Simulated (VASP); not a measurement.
Wanted: the native input for a VASP 6.6.1 run.

- Task: single point
- Functional: r2SCAN
- Potentials or basis: VASP PAW PBE potentials, release 64 (Hg, Se)
- Cutoff: 440 eV
- k mesh: 2 × 2 × 2
- Occupations: fermi-dirac, width 0.02 eV
- Spin: no spin polarisation
- Dipole correction: no
- Further INCAR settings: ALGO = Normal; EDIFF = 1e-06; NBANDS = 86

The system is HgSe.

```
Hg Se
1.0
     0.00000    6.18535    6.18535
     6.18535    0.00000    6.18535
     6.18535    6.18535    0.00000
Hg Se
8 8
Cartesian
  -0.0017 -0.0131 -0.0025
  3.0731 3.0854 -0.0043
  3.0843 -0.0062 3.1042
  6.1969 3.1044 3.0904
  0.0059 3.0947 3.1058
  3.0999 6.1822 3.0881
  3.0899 3.0944 6.1997
  6.2036 6.1727 6.1632
  1.5748 1.5497 1.5398
  4.6160 4.6490 1.5386
  4.6454 1.5432 4.6450
  7.7236 4.6211 4.6188
  1.5472 4.6199 4.6377
  4.6163 7.7574 4.6412
  4.6353 4.6464 7.7526
  7.7553 7.7265 7.7689
```

These files were run (other wordings do the same):

POSCAR

```
HgSe
1.0
    0.0000000000      6.1853493144      6.1853493144
    6.1853493144      0.0000000000      6.1853493144
    6.1853493144      6.1853493144      0.0000000000
Hg Se
8 8
Direct
   -0.0011172368      0.0007162894     -0.0009971143
    0.0006537222     -0.0013411530      0.4981777655
    0.0011129525      0.5007503768     -0.0021107943
   -0.0001628041      0.4997997434      0.5020604079
    0.5007479517      0.0013703349     -0.0004148513
    0.4987899378      0.0004682031      0.5007039769
    0.5015277784      0.5007975043     -0.0012533649
    0.4957179205      0.5007053511      0.5022438252
    0.1224473286      0.1264952811      0.1281014959
    0.1270451287      0.1217117194      0.6245639985
    0.1247123583      0.6262565464      0.1247737938
    0.1225755348      0.6241514107      0.6245340891
    0.6232792691      0.1265147626      0.1236251926
    0.6290953513      0.1212664737      0.6250548358
    0.6275912326      0.6257952143      0.1235975466
    0.6256767893      0.6303365100      0.6234775603
```

INCAR.step1

```
  PREC = Accurate
  ENCUT = 440
  ISMEAR = -1
  SIGMA = 0.02
  LREAL = F
  LASPH = T
  NELM = 120
  NBANDS = 86
  GGA = PE
  ALGO = Normal
  EDIFF = 1E-5
  LWAVE = T
  LCHARG = F
  GGA_COMPAT = F
```

INCAR.step2

```
  PREC = Accurate
  ENCUT = 440
  EDIFF = 1E-6
  ISMEAR = -1
  SIGMA = 0.02
  LREAL = F
  LASPH = T
  NELM = 120
  ALGO = Normal
  ISIF = 2
  LWAVE = F
  LCHARG = F
  METAGGA = R2SCAN
  LMIXTAU = T
  NBANDS = 86
  ISTART = 1
  GGA_COMPAT = F
```

KPOINTS

```
Automatic mesh
0
Gamma
  2 2 2
```

Potentials or basis: VASP PAW PBE potentials, release 64 (Hg, Se).

The run is started by

```sh
$ cat potpaw_PBE.64/Hg/POTCAR potpaw_PBE.64/Se/POTCAR > POTCAR
$ cp INCAR.step1 INCAR
$ mpirun -np 1 vasp_std > vasp.out
$ cp INCAR.step2 INCAR
$ mpirun -np 1 vasp_std > vasp.out
```

Results of the run:

```json
{
 "Pressure": "0.5 GPa",
 "Largest force": "0.317 eV/Å",
 "Band gap on the k mesh": "zero (filled and empty bands touch)"
}
```

Caveat: the k points lie up to 0.44 Å⁻¹ apart; the atoms stand as in a frame of molecular dynamics; semilocal functionals underestimate gaps, and a narrow one can read as zero; the PAW data sets were made with another functional, which shifts forces and pressure a little; spin-orbit coupling is left out, which moves the levels of the heavy elements.

It took 14 min on 1 thread of AMD EPYC 9R45 96-Core Processor (Zen 5) (shared host), peak memory 0.6 GiB.
